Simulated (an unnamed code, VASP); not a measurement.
**SrOs in VASP and in the unnamed code**

The input INCAR:

```
SYSTEM = SrOs
PREC = Accurate
ENCUT = 600
EDIFF = 1E-6
ISMEAR = 0
SIGMA = 0.1
LREAL = .FALSE.
LASPH = .TRUE.
NELM = 100
ALGO = Fast
ISIF = 3
LWAVE = .FALSE.
LCHARG = .FALSE.
GGA = PE
IBRION = 2
NSW = 90
EDIFFG = -0.04
```

The input KPOINTS:

```
Automatic mesh
0
G
  4 4 4
  0 0 0
```

Contents of POSCAR:

```
SrOs
1.0
    5.5328317990      0.0000000000      0.0000000000
    0.0000000000      5.5328317990      0.0000000000
    0.0000000000      0.0000000000      5.5328317990
Sr Os
4 4
Direct
    0.1340000000      0.1340000000      0.1340000000
    0.3660000000      0.8660000000      0.6340000000
    0.6340000000      0.3660000000      0.8660000000
    0.8660000000      0.6340000000      0.3660000000
    0.8445000000      0.8445000000      0.8445000000
    0.6555000000      0.1555000000      0.3445000000
    0.3445000000      0.6555000000      0.1555000000
    0.1555000000      0.3445000000      0.6555000000
```

Input for the unnamed code:

```yaml
crystal:
  lattice:
    - [5.532831799, 0.0, 0.0]
    - [0.0, 5.532831799, 0.0]
    - [0.0, 0.0, 5.532831799]
  atoms:
    - { symbol: Sr, position: [0.134, 0.134, 0.134] }
    - { symbol: Sr, position: [0.366, 0.866, 0.634] }
    - { symbol: Sr, position: [0.634, 0.366, 0.866] }
    - { symbol: Sr, position: [0.866, 0.634, 0.366] }
    - { symbol: Os, position: [0.8445, 0.8445, 0.8445] }
    - { symbol: Os, position: [0.6555, 0.1555, 0.3445] }
    - { symbol: Os, position: [0.3445, 0.6555, 0.1555] }
    - { symbol: Os, position: [0.1555, 0.3445, 0.6555] }
basis:
  ecutwfc: 420
kpoints:
  mp_grid: { grid: [4, 4, 4] }
hamiltonian:
  xc: pbe
scf:
  occupations: { method: gaussian, width: 0.1 }
  lower_state_search: "off"
output:
  forces: true
  stress: true
  eigenvalues: true
relax:
  adjacent_minimum: "off"
  f_tol: 0.04
  max_steps: 70
  cell: { stress_tol: 0.4 }
```

Alike in both runs: task relaxation of cell and atoms; functional PBE; k mesh 4 × 4 × 4; occupations gaussian, width 0.1 eV; no spin polarisation.

```csv
,VASP,unnamed code
version,VASP 6.6.1,unnamed code
potentials or method,"VASP PAW PBE potentials, release 64 (Sr_sv, Os)","scalar-relativistic, plane waves, PAW"
plane-wave cutoff (eV),600,420
valence electrons in the cell,72,104
```

The unnamed code gave:

- gap on the k mesh at the Fermi level, each at its own relaxed structure (eV): none
- relaxed volume (Å³/atom): 23.58
- relaxed length of the cell vector where the two differ most in proportion (Å): 5.735

Which values does VASP return?

gap on the k mesh at the Fermi level, each at its own relaxed structure (eV): none; relaxed volume (Å³/atom): 23.81; relaxed length of the cell vector where the two differ most in proportion (Å): 5.754.

A gap of «none» marks a metal or a gap that the smearing closes. VASP's potentials hold 72 valence electrons a cell and the unnamed code's 104, so a difference there can come from the potentials and not from the codes.

Spin-orbit coupling is off throughout.

Time and hardware:

|  | VASP | unnamed code |
| --- | --- | --- |
| wall time | not given | 59 s |
| run on | 1 core | 1 thread |
| processor | Intel Xeon 6975P-C (Granite Rapids) | Arm Neoverse V2 |
| launch command | `mpirun -np 1 vasp_std > vasp.out` | `dft run input.yaml --threads 1 --pin off --max-ram 2560MiB --backend cpu --events-out ev --progress --plain --runs-dir out` |

Each run was timed once on a shared host, so it is rough. The unnamed code's time covers its whole relaxation, of 5 steps. The unnamed code was a development build.
